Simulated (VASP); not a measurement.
## CaRe2: single point with PBE

CaRe2:

```xyz
3
Lattice="0.0000 3.1223 3.1223 3.1223 0.0000 3.1223 3.1223 3.1223 0.0000" Properties=species:S:1:pos:R:3 pbc="T T T"
Ca    0.0000    0.0000    0.0000
Re    1.5611    1.5611    1.5611
Re    4.6834    4.6834    4.6834
```

- Program: VASP 6.6.1
- Task: single point
- Functional: PBE
- Potentials or basis: VASP PAW PBE potentials, release 64 (Ca_sv, Re)
- Cutoff: 520 eV
- k mesh: 14 × 14 × 14
- Occupations: gaussian, width 0.1 eV
- Spin: no spin polarisation
- Dipole correction: no
- Further INCAR settings: ALGO = Fast; EDIFF = 1e-06; NBANDS = 19

| Quantity | Value |
| --- | --- |
| Pressure | 0.1 GPa |
| Band gap on the k mesh | zero (bands 12 and 13 overlap by 1.54 eV) |

Levels at points of the mesh, in eV from the Fermi level:
```tsv
k point	band 8	band 9	band 10	band 11	band 12	band 13	band 14	band 15	band 16	band 17
(0.00, 0.00, 0.00)	-1.68	-1.68	-1.68	0.63	0.63	0.63	2.74	2.74	3.35	3.35
(0.50, 0.00, 0.00)	-1.67	-0.98	-0.98	-0.94	-0.90	-0.90	0.03	0.03	0.13	5.43
(0.50, 0.50, 0.00)	-2.34	-0.72	-0.72	-0.28	-0.01	-0.01	1.41	2.63	3.35	3.35
```

It took 3.7 min on 1 thread of Intel(R) Xeon(R) 6975P-C (Granite Rapids) (shared host), peak memory 0.31 GiB.

Caveat: spin-orbit coupling is left out, which moves the levels of the heavy elements.
